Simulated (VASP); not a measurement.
# MgAl15N15 (a cell with a defect) in VASP: single point with PBE

Aim: the single point of MgAl15N15 (a cell with a defect) with PBE.

Program: VASP 6.6.1. These are calculated values, not measurements. Logs are shortened: lines on timing, memory, paths and dates and some standing lists are left out, and cuts for length are marked.

## (1) The cell of the first run

The cell holds a defect, 31 atoms: a = 6.260 Å, b = 6.260 Å, c = 10.035 Å, α = 90.00°, β = 90.00°, γ = 120.00°.

## (2) Single point, PBE

INCAR

```
ALGO = Normal
EDIFF = 1E-6
ENCUT = 520
GGA = PE
GGA_COMPAT = F
ISIF = 2
ISMEAR = -1
LASPH = T
LCHARG = F
LREAL = Auto
LWAVE = F
NBANDS = 82
NELM = 120
PREC = Accurate
SIGMA = 0.01
```

KPOINTS

```
Automatic mesh
0
Gamma
  1 1 1
  0.25 0.25 0.25
```

POSCAR

```
MgAl15N15
1.0
    6.2595139100      0.0000000600      0.0000000000
   -3.1297570100      5.4208980300      0.0000000000
    0.0000000000      0.0000000000     10.0348065900
Al Mg N
15 1 15
Direct
    0.3348960108      0.1654286299      0.2522979962
    0.3344793142      0.1653828918      0.7515648790
    0.1672798398      0.3331186979      1.0018705716
    0.3345173306      0.6668396217      0.2531780272
    0.1688736782      0.8355664397      0.4966021623
    0.3352906985      0.6704807839      0.7499895312
    0.1654030247      0.8314707867      1.0008611380
    0.8331399139      0.1655962313      0.2531385252
    0.6649566132      0.3313770034      0.4966802678
    0.8296310599      0.1647101194      0.7501627775
    0.6682439751      0.3347524814      1.0007721530
    0.8338872820      0.6662498255      0.2505681794
    0.6644239271      0.8348990133      0.4980104950
    0.8315011640      0.6687306714      0.7497599152
    0.6677996606      0.8328838721      1.0007758839
    0.1661977397      0.3332308315      0.4998277628
    0.1686249597      0.3315402636      0.1904657298
    0.3320675010      0.1670872480      0.9394696851
    0.3393267058      0.1618270254      0.4387177855
    0.3390844446      0.6819535290      0.4401768800
    0.1681515022      0.8308216359      0.1887005979
    0.3325417167      0.6663209194      0.9381846998
    0.1647021444      0.8321094760      0.6896423178
    0.8171928229      0.1598114478      0.4400336115
    0.6694183620      0.3320386644      0.1886149518
    0.8344405722      0.1685327244      0.9383209819
    0.6681469146      0.3353721914      0.6898061969
    0.8318249270      0.6683732732      0.4402108146
    0.6685249347      0.8317308062      0.1888241200
    0.8324077862      0.6677924488      0.9388624482
    0.6651359107      0.8348488693      0.6906307944
```

Potentials or basis: VASP PAW PBE potentials, release 64 (Al, Mg, N).

Command:

```sh
cat potpaw_PBE.64/Al/POTCAR potpaw_PBE.64/Mg/POTCAR potpaw_PBE.64/N/POTCAR > POTCAR
mpirun -np 1 vasp_std > vasp.out
```

OUTCAR:

```text
EDIFF = 1E-6
   ENCUT = 520
   GGA = PE
   ISIF = 2
   ISMEAR = -1
   LASPH = T
   LREAL = Auto
   NELM = 120
   PREC = Accurate

 ion  position               nearest neighbor table
   1  0.335  0.165  0.252-  19 1.87  17 1.91  25 1.92  21 1.92   5 3.03   9 3.04  16 3.08   3 3.10
                            11 3.10   7 3.11   8 3.12   4 3.12  12 3.13  12 3.13   4 3.14   8 3.14
   2  0.334  0.165  0.752-  18 1.89  23 1.91  27 1.91  11 3.09   7 3.09   3 3.10   6 3.10  10 3.10
                            16 3.11   5 3.12   9 3.12  14 3.13  14 3.13  10 3.16   6 3.16
   3  0.167  0.333  0.002-  17 1.89  18 1.90  26 1.91  22 1.92   2 3.10   1 3.10   4 3.10   8 3.10
                            10 3.12   6 3.12   7 3.13  11 3.13  15 3.13  15 3.13  11 3.13   7 3.13
   4  0.335  0.667  0.253-  20 1.88  21 1.90  29 1.92  17 1.92  13 3.04   5 3.04  16 3.07   3 3.10
                            15 3.11   7 3.11   1 3.12   8 3.12  12 3.13  12 3.13   8 3.14   1 3.14
   5  0.169  0.836  0.497-  20 1.85  19 1.86  28 1.91  23 1.94   1 3.03   4 3.04  12 3.06  13 3.10
                             9 3.10   6 3.11   2 3.12  16 3.12  14 3.13  16 3.14   9 3.16  13 3.16
   6  0.335  0.670  0.750-  31 1.88  22 1.89  23 1.90   7 3.09  10 3.09  13 3.09  15 3.10   2 3.10
                            16 3.11  14 3.11   5 3.11   3 3.12  14 3.15   2 3.16  10 3.17
   7  0.165  0.831  0.001-  21 1.89  22 1.91  30 1.91  18 1.92  12 3.08   2 3.09   6 3.09  14 3.10
                             1 3.11  11 3.11   4 3.11  15 3.12   3 3.13   3 3.13  15 3.14  11 3.15
   8  0.833  0.166  0.253-  24 1.88  25 1.90  29 1.92  17 1.92   9 3.04  13 3.04  16 3.06   3 3.10
                            15 3.11  11 3.11   1 3.12   4 3.12  12 3.13  12 3.13   4 3.14   1 3.14
   9  0.665  0.331  0.497-  24 1.85  19 1.86  28 1.91  27 1.94   1 3.04   8 3.04  12 3.07   5 3.10
[... 16 lines left out ...]
  18  0.332  0.167  0.939-   2 1.89   3 1.90   7 1.92  11 1.92
  19  0.339  0.162  0.439-   9 1.86   5 1.86   1 1.87  16 1.97
  20  0.339  0.682  0.440-   5 1.85  13 1.86   4 1.88  16 1.98
  21  0.168  0.831  0.189-   7 1.89   4 1.90  12 1.92   1 1.92
  22  0.333  0.666  0.938-   6 1.89   7 1.91   3 1.92  15 1.92
  23  0.165  0.832  0.690-   6 1.90  14 1.90   2 1.91   5 1.94
  24  0.817  0.160  0.440-   9 1.85  13 1.86   8 1.88  16 1.98
  25  0.669  0.332  0.189-  11 1.89   8 1.90  12 1.92   1 1.92
  26  0.834  0.169  0.938-  10 1.89  11 1.91   3 1.91  15 1.92
  27  0.668  0.335  0.690-  10 1.90  14 1.90   2 1.91   9 1.94
  28  0.832  0.668  0.440-  13 1.90  12 1.90   9 1.91   5 1.91
  29  0.669  0.832  0.189-  15 1.89  12 1.90   8 1.92   4 1.92
  30  0.832  0.668  0.939-  15 1.89  14 1.90  11 1.91   7 1.91
  31  0.665  0.835  0.691-   6 1.88  10 1.89  14 1.90  13 1.93

  LATTYP: Found a hexagonal cell.
 ALAT       =     6.2595139100
 C/A-ratio  =     1.6031287308

  Lattice vectors:

 A1 = (   6.2595139100,   0.0000000600,   0.0000000000)
 A2 = (  -3.1297570100,   5.4208980300,   0.0000000000)
 A3 = (   0.0000000000,   0.0000000000,  10.0348065900)

Analysis of symmetry for initial positions (statically):
=====================================================================
 Subroutine PRICEL returns:
 Original cell was already a primitive cell.

 Routine SETGRP: Setting up the symmetry group for a
 hexagonal supercell.

 Subroutine GETGRP returns: Found  1 space group operations
 (whereof  1 operations were pure point group operations)
 out of a pool of 24 trial point group operations.

The static configuration has the point symmetry C_1 .

Analysis of symmetry for dynamics (positions and initial velocities):
=====================================================================
 Subroutine PRICEL returns:
 Original cell was already a primitive cell.

 Routine SETGRP: Setting up the symmetry group for a
 hexagonal supercell.

 Subroutine GETGRP returns: Found  1 space group operations
 (whereof  1 operations were pure point group operations)
 out of a pool of 24 trial point group operations.

The dynamic configuration has the point symmetry C_1 .

 Subroutine INISYM returns: Found  1 space group operations
 (whereof  1 operations are pure point group operations),
 and found     1 'primitive' translations

----------------------------------------------------------------------------------------

                                     Primitive cell

  volume of cell :     340.5029

  direct lattice vectors                    reciprocal lattice vectors
     6.259513910  0.000000060  0.000000000     0.159756813  0.092235641  0.000000000
    -3.129757010  5.420898030  0.000000000    -0.000000002  0.184471279  0.000000000
     0.000000000  0.000000000 10.034806590     0.000000000  0.000000000  0.099653141

  length of vectors
     6.259513910  6.259513910 10.034806590     0.184471279  0.184471279  0.099653141

  position of ions in fractional coordinates (direct lattice)
     0.334896011  0.165428630  0.252297996
     0.334479314  0.165382892  0.751564879
     0.167279840  0.333118698  0.001870572
     0.334517331  0.666839622  0.253178027
     0.168873678  0.835566440  0.496602162
     0.335290699  0.670480784  0.749989531
[... 23 lines left out ...]
     0.832407786  0.667792449  0.938862448
     0.665135911  0.834848869  0.690630794

  ion indices of the primitive-cell ions
   primitive index   ion index
                 1           1
                 2           2
                 3           3
                 4           4
                 5           5
                 6           6
[... 23 lines left out ...]
                30          30
                31          31

----------------------------------------------------------------------------------------

 KPOINTS: Automatic mesh

Automatic generation of k-mesh.
 Grid dimensions read from file:
 generate k-points for:    1    1    1

 Generating k-lattice:

  Cartesian coordinates                     Fractional coordinates (reciprocal lattice)
     0.159756813  0.092235641  0.000000000     1.000000000  0.000000000  0.000000000
    -0.000000002  0.184471279  0.000000000     0.000000000  1.000000000  0.000000000
     0.000000000  0.000000000  0.099653141     0.000000000  0.000000000  1.000000000

  Length of vectors
     0.184471279  0.184471279  0.099653141

  Shift w.r.t. Gamma in fractional coordinates (k-lattice)
     0.250000000  0.250000000  0.250000000

 Subroutine IBZKPT returns following result:
 ===========================================

 Found      6 irreducible k-points:

 Following reciprocal coordinates:
            Coordinates               Weight
  0.250000  0.250000  0.250000      2.000000
 -0.250000  0.500000  0.250000      2.000000
  0.500000  0.250000  0.250000      2.000000
 -0.250000 -0.250000  0.250000      2.000000
  0.250000  0.500000  0.250000      2.000000
  0.500000 -0.250000  0.250000      2.000000
   k-points           NKPTS =      6   k-points in BZ     NKDIM =      6   number of bands    NBANDS=     82
   number of dos      NEDOS =    301   number of ions     NIONS =     31
   total plane-waves  NPLWV = 184320
   dimension x,y,z NGX =    48 NGY =   48 NGZ =   80
   dimension x,y,z NGXF=    96 NGYF=   96 NGZF=  160
   ions per type =              15   1  15
   NGX,Y,Z   is equivalent  to a cutoff of  12.75, 12.75, 13.25 a.u.
   NGXF,Y,Z  is equivalent  to a cutoff of  25.50, 25.50, 26.51 a.u.
 SYSTEM =  unknown system
   PREC   = accura    normal or accurate (medium, high low for compatibility)
   ISTART =      0    job   : 0-new  1-cont  2-samecut
   ICHARG =      2    charge: 1-file 2-atom 10-const
   ISPIN  =      1    spin polarized calculation?
   LNONCOLLINEAR =      F non collinear calculations
   LSORBIT =      F    spin-orbit coupling
   LASPH  =      T    aspherical Exc in radial PAW
   ENCUT  =  520.0 eV  38.22 Ry    6.18 a.u.  11.64 11.64 18.66*2*pi/ulx,y,z
   NELM   =    120;   NELMIN=  2; NELMDL= -5     # of ELM steps
   EDIFF  = 0.1E-05   stopping-criterion for ELM
   LREAL  =      T    real-space projection
   EDIFFG = 0.1E-04   stopping-criterion for IOM
   NSW    =      0    number of steps for IOM
   IBRION =     -1    ionic relax: 0-MD 1-quasi-New 2-CG
   NFREE  =      0    steps in history (QN), initial steepest desc. (CG)
   ISIF   =      2    stress and relaxation
   ISYM   =      2    0-nonsym 1-usesym 2-fastsym
   POTIM  = 0.5000    time-step for ionic-motion
   TEBEG  =    0.0;   TEEND  =   0.0 temperature during run
   PSTRESS=    0.0 pullay stress
   NELECT =     122.0000    total number of electrons
   NUPDOWN=      -1.0000    fix difference up-down
   EMIN   =  10.00;   EMAX   =-10.00  energy-range for DOS
   EFERMI =   0.00;   METHOD = LEGACY
   ISMEAR =    -1;   SIGMA  =   0.01  broadening in eV -4-tet -1-fermi 0-gaus
   EFERMI_NEDOS =   21; number of points for ismear=-14 and -15
   IALGO  =     38    algorithm
   IMIX   =      4    mixing-type and parameters
     AMIX     =   0.40;   BMIX     =  1.00
     AMIX_MAG =   1.60;   BMIX_MAG =  1.00
  volume/ion in A,a.u.               =      10.98        74.12
  Fermi-wavevector in a.u.,A,eV,Ry     =   1.162754  2.197286 18.395032  1.351997
  Thomas-Fermi vector in A             =   2.299311
   LORBIT       =      0    0 simple, 1 ext, 2 COOP (PROOUT), +10 PAW based schemes
   GGA     = PE    functional components
   LHFCALC =     F    Hartree Fock is set to
   AEXX    =    0.0000 exact exchange contribution
   IVDW    =     0    specifies the selected vdW correction
   LEPSILON=     F    determine dielectric tensor
   LRPA    =     F    only Hartree local field effects (RPA)
 non-spin polarized calculation
  energy-cutoff  :      520.00
  volume of cell :      340.50
 maximum number of plane-waves:      9148
 NGX is ok and might be reduce to    48
   NGX = 23   NGY = 23   NGZ = 37

 number of electron     121.9999995 magnetization

 Free energy of the ion-electron system (eV)
  ---------------------------------------------------
  ext. energy  EPLUGINS =         0.00000000
  ---------------------------------------------------
  free energy    TOTEN  =      -224.53553841 eV

  energy without entropy =     -224.53553841  energy(sigma->0) =     -224.53553841

 E-fermi :   6.3492     XC(G=0): -10.7117

 val. band max:        6.0772851725   @ k =   0.5000  -0.2500   0.2500
 cond. band min:       8.8948200131   @ k =   0.2500   0.2500   0.2500
 fundamental gap:      2.8175348406
 Fermi energy:         6.3492088004

 k-point     1 :       0.2500    0.2500    0.2500
  band No.  band energies     occupation
      1      -8.8793      2.00000
      2      -8.4156      2.00000
      3      -8.3194      2.00000
      4      -8.1415      2.00000
      5      -7.8688      2.00000
      6      -7.7665      2.00000
[... 445 lines left out ...]
     72      12.4302      0.00000
     73      12.7510      0.00000
 [bands above 73 left out]

------------------------ aborting loop because EDIFF is reached ----------------------------------------

  FORCE on cell =-STRESS in cart. coord.  units (eV):
  Direction    XX          YY          ZZ          XY          YZ          ZX
  --------------------------------------------------------------------------------------
  -------------------------------------------------------------------------------------
  Total        1.2357663     -0.0930254      5.1387633     -1.1458738      0.1119554     -0.1574608
  in kB        5.8146836     -0.4377146     24.1795568     -5.3917099      0.5267867     -0.7409044
  external PRESSURE =       9.8521753 kB  Pullay stress =       0.0000000 kB

 VOLUME and BASIS-vectors are now :
 -----------------------------------------------------------------------------
  energy-cutoff  :      520.00
  volume of cell :      340.50
      direct lattice vectors                 reciprocal lattice vectors
     6.259513910  0.000000060  0.000000000     0.159756813  0.092235641  0.000000000
    -3.129757010  5.420898030  0.000000000    -0.000000002  0.184471279  0.000000000
     0.000000000  0.000000000 10.034806590     0.000000000  0.000000000  0.099653141

 POSITION                                       TOTAL-FORCE (eV/Angst)
 -----------------------------------------------------------------------------------
      1.57853      0.89677      2.53176         0.086552     -0.049485      0.002217
      1.57607      0.89652      7.54181         0.116111     -0.053731     -0.145774
      0.00451      1.80580      0.01877        -0.108319      0.071434      0.014779
      0.00687      3.61487      2.54059         0.115649     -0.056215      0.017370
     -1.55805      4.52952      4.98331        -0.125994      0.106356      0.052599
      0.00031      3.63461      7.52600        -0.216868     -0.041165      0.092119
[... 23 lines left out ...]
      3.12044      3.62003      9.42130         0.139932     -0.082285     -0.010173
      1.55055      4.52563      6.93035         0.157060     -0.085046     -0.127536
 -----------------------------------------------------------------------------------
    total drift:                                0.009386     -0.006050      0.013606

  FREE ENERGIE OF THE ION-ELECTRON SYSTEM (eV)
  ---------------------------------------------------
  free  energy   TOTEN  =      -224.5355384083 eV

  energy  without entropy=     -224.5355384083  energy(sigma->0) =     -224.53553841
```

Wall time 11 min (1 thread of Intel Xeon 8481C, shared host); peak memory 0.48 GiB.

Results:

| Quantity | Value |
| --- | --- |
| Free energy | -224.5355 eV |
| Pressure | 1.0 GPa |
| Largest force | 0.276 eV/Å |
| Band gap on the k mesh | 2.82 eV |

Forces in eV/Å, atoms in the order of the input:
```
Al   0.087 -0.049  0.002
Al   0.116 -0.054 -0.146
Al  -0.108  0.071  0.015
Al   0.116 -0.056  0.017
Al  -0.126  0.106  0.053
Al  -0.217 -0.041  0.092
Al  -0.104  0.048 -0.016
Al   0.119 -0.076  0.013
Al  -0.137  0.058  0.063
Al  -0.076  0.212  0.081
Al  -0.089  0.060 -0.015
Al   0.102 -0.055  0.000
Al  -0.089  0.048 -0.134
Al   0.227 -0.139  0.009
Al  -0.106  0.063  0.032
Mg  -0.125  0.062 -0.002
N   -0.174  0.100 -0.011
N    0.134 -0.029 -0.055
N    0.195 -0.173  0.091
N    0.150 -0.097 -0.052
N   -0.164  0.108  0.005
N    0.111 -0.090  0.028
N   -0.025  0.182  0.057
N    0.175 -0.019 -0.038
N   -0.190  0.094  0.002
N    0.115 -0.104  0.015
N   -0.182 -0.070  0.048
N    0.140 -0.083  0.006
N   -0.172  0.090 -0.026
N    0.140 -0.082 -0.010
N    0.157 -0.085 -0.128
```

Caveat: the k points lie up to 0.58 Å⁻¹ apart.
